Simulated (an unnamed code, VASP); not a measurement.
**Two plane-wave programs on Ge8Mo3W**

INCAR

```
PREC = Accurate ; ENCUT = 500
EDIFF = 1E-6 ; ISMEAR = 0
SIGMA = 0.1 ; LREAL = False
LASPH = True ; NELM = 120
ALGO = Normal ; ISIF = 2
LWAVE = False ; LCHARG = True
GGA = PE ; LELF = True
LVHAR = True ; NBANDS = 96
GGA_COMPAT = False
```

Contents of KPOINTS:

```
Automatic mesh
0
Gamma
  4 4 2
```

File POSCAR:

```
Ge8Mo3W
1.0
    2.5282531600     -4.4112071300      0.0000000000
    2.5282531600      4.4112071300      0.0000000000
    0.0000000000      0.0000000000     10.1130126500
Ge Mo W
8 3 1
Direct
    0.6667000100      0.3332999900      0.7500000000
    0.1667000100      0.8332999900      0.5000000000
    0.6667000100      0.3332999900      0.2500000000
    0.1667000100      0.8332999900      0.0000000000
    0.3332999900      0.6667000100      0.7500000000
    0.8332999900      0.1667000100      0.5000000000
    0.3332999900      0.6667000100      0.2500000000
    0.8332999900      0.1667000100      0.0000000000
    0.0000000000      0.0000000000      0.7500000000
    0.5000000000      0.5000000000      0.5000000000
    0.0000000000      0.0000000000      0.2500000000
    0.5000000000      0.5000000000      0.0000000000
```

Input for the unnamed code:

```yaml
crystal:
  lattice:
    - [2.52825316, -4.41120713, 0.0]
    - [2.52825316, 4.41120713, 0.0]
    - [0.0, 0.0, 10.11301265]
  atoms:
    - { symbol: Ge, position: [0.66670001, 0.33329999, 0.75] }
    - { symbol: Ge, position: [0.16670001, 0.83329999, 0.5] }
    - { symbol: Ge, position: [0.66670001, 0.33329999, 0.25] }
    - { symbol: Ge, position: [0.16670001, 0.83329999, 0.0] }
    - { symbol: Ge, position: [0.33329999, 0.66670001, 0.75] }
    - { symbol: Ge, position: [0.83329999, 0.16670001, 0.5] }
    - { symbol: Ge, position: [0.33329999, 0.66670001, 0.25] }
    - { symbol: Ge, position: [0.83329999, 0.16670001, 0.0] }
    - { symbol: Mo, position: [0.0, 0.0, 0.75] }
    - { symbol: Mo, position: [0.5, 0.5, 0.5] }
    - { symbol: Mo, position: [0.0, 0.0, 0.25] }
    - { symbol: W, position: [0.5, 0.5, 0.0] }
basis:
  ecutwfc: 420
kpoints:
  mp_grid: { grid: [4, 4, 2] }
hamiltonian:
  xc: pbe
scf:
  occupations: { method: gaussian, width: 0.1 }
  lower_state_search: "off"
output:
  forces: true
  stress: true
  eigenvalues: true
```

Alike in both runs: task single point; functional PBE; k mesh 4 × 4 × 2; occupations gaussian, width 0.1 eV; no spin polarisation.

```csv
,VASP,unnamed code
version,VASP 6.6.1,unnamed code
potentials or method,"VASP PAW PBE potentials, release 64 (Ge_d, Mo_sv, W_sv)","scalar-relativistic, plane waves, PAW"
plane-wave cutoff (eV),500,420
valence electrons in the cell,168,168
```

```csv
,VASP,unnamed code,unnamed code less VASP
gap on the k mesh at the Fermi level (eV),none,none,-
pressure (GPa),-20.8,-20.8,-0.05
"traceless stress, the component that is largest in VASP (GPa)",-1.43,-1.43,-0.004
rms of the force components (eV/Å),0.363,0.364,+0.0005
```

Atom by atom the forces differ by 0.001 eV/Å (rms over components). A gap of «none» marks a metal or a gap that the smearing closes.

Spin-orbit coupling is off throughout.

Run times:

- unnamed code: 15 s of wall time on 1 thread of an Arm Neoverse V2, started by `dft run input.yaml --threads 1 --pin off --max-ram 2560MiB --backend cpu --events-out ev --progress --plain --runs-dir out`.

Each run was timed once on a shared host, so it is rough. A run may also have computed things that aren't shown. The unnamed code was a development build.
